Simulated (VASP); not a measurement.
Runs of VASP 6.6.1 on Cu. The structure is that of space group Fm-3m (No. 225), or close to it. The cells are those of the table. 

| cell | gap on the mesh (eV) | pressure (GPa) |
| --- | --- | --- |
| a = 2.526 Å, angles 60.0°, 1 atom | none | 2.0 |
| a = 2.528 Å, angles 60.0°, 1 atom | none | 1.5 |
| a = 2.524 Å, angles 60.0°, 1 atom | none | (a) |
| a = 2.549 Å, angles 60.0°, 1 atom | none | (b) |
| a = 2.534 Å, angles 60.0°, 1 atom | none | 0.3 |

Alike in all rows: task single point; level r2SCAN; potentials or basis VASP PAW PBE potentials, release 64 (Cu); no spin polarisation; k mesh 8 × 8 × 8; cutoff (eV) 660; smearing fermi-dirac 0.05 eV.

**Question.** Fill in the values left out.

**Answer.** (a) 2.4; (b) -2.3.

Caveats: all runs use coarse meshes; the PAW data sets were made with another functional, which shifts forces and pressure a little.

A gap of «none» marks levels without a gap at the run's occupations.

Cost: 5 timed runs behind this (r2SCAN single point) took 15 to 24 s of wall time each (median 19 s), on one MPI rank of Intel Xeon 8481C. Launch command: `mpirun -np 1 vasp_std > vasp.out`. The hosts were shared with other jobs, which can slow a run.
